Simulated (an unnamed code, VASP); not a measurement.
## GaAs in VASP and in the unnamed code

File POSCAR:

```
GaAs
1.0
    0.0000000000      2.8291375013      2.8291375013
    2.8291375013      0.0000000000      2.8291375013
    2.8291375013      2.8291375013      0.0000000000
Ga As
1 1
Direct
    0.0000000000      0.0000000000      0.0000000000
    0.2500000000      0.2500000000      0.2500000000
```

The input INCAR.step1:

```
  PREC = Accurate
  ENCUT = 520
  EDIFF = 1E-5
  ISMEAR = 0
  SIGMA = 0.01
  LREAL = F
  LASPH = T
  NELM = 60
  ALGO = Normal
  ISIF = 2
  LWAVE = T
  LCHARG = F
  NBANDS = 16
  GGA = PE
```

INCAR.step2

```
  PREC = Accurate
  ENCUT = 520
  EDIFF = 1E-6
  ISMEAR = 0
  SIGMA = 0.01
  LREAL = F
  LASPH = T
  NELM = 60
  ALGO = Normal
  ISIF = 2
  LWAVE = F
  LCHARG = F
  GGA = PE
  LHFCALC = T
  AEXX = 0.25
  PRECFOCK = Normal
  NBANDS = 16
  ISTART = 1
```

File KPOINTS:

```
Automatic mesh
0
Gamma
  6 6 6
```

Input for the unnamed code:

```yaml
crystal:
  lattice:
    - [0.0, 2.8291375013, 2.8291375013]
    - [2.8291375013, 0.0, 2.8291375013]
    - [2.8291375013, 2.8291375013, 0.0]
  atoms:
    - { symbol: Ga, position: [0.0, 0.0, 0.0] }
    - { symbol: As, position: [0.25, 0.25, 0.25] }
basis:
  ecutwfc: 420
kpoints:
  mp_grid: { grid: [6, 6, 6] }
  band_path:
    path:
      - [0.0, 0.0, 0.0]
      - [-0.5, -0.5, 0.0]
      - [-0.375, -0.375, 0.25]
      - [-0.375, 0.0, 0.375]
      - [0.0, 0.0, 0.5]
      - [-0.5, -0.25, 0.25]
    npoints: 1
hamiltonian:
  xc: pbe0
scf:
  occupations: { method: fixed }
  n_extra_bands: 4
output:
  eigenvalues: true
```

Alike in both runs: task single point; functional PBE0; k mesh 6 × 6 × 6; no spin polarisation.

```csv
,VASP,unnamed code
version,VASP 6.6.1,unnamed code
potentials or method,"VASP PAW PBE potentials, release 64 (Ga_d, As)","scalar-relativistic, plane waves, PAW"
plane-wave cutoff (eV),520,420
occupations,"gaussian, width 0.01 eV",fixed
valence electrons in the cell,18,28
```

|  | VASP | unnamed code | unnamed code less VASP |
| --- | --- | --- | --- |
| gap on the k mesh at the Fermi level (eV) | 2.02 | 1.99 | -0.032 |
| least direct gap on the mesh (eV) | 2.02 | 1.99 | -0.032 |

VASP's potentials hold 18 valence electrons a cell and the unnamed code's 28, so a difference there can come from the potentials and not from the codes.

Time and hardware:

|  | VASP | unnamed code |
| --- | --- | --- |
| wall time | not given | 163 s |
| run on | 1 core | 2 threads |
| processor | Intel Xeon Platinum 8488C (Sapphire Rapids) | Intel Xeon at 2.5 GHz (Skylake/Cascade Lake) |
| launch command | `mpirun -np 1 vasp_std > vasp.out` | `dft run input.yaml --threads 2 --pin off --max-ram 5120MiB --backend cpu --events-out ev --progress --plain --runs-dir out` |

Each time is that of a single run on a shared host, so it is rough. A time includes anything else that the run computed. The unnamed code was a development build. These times show the scale of the cost.
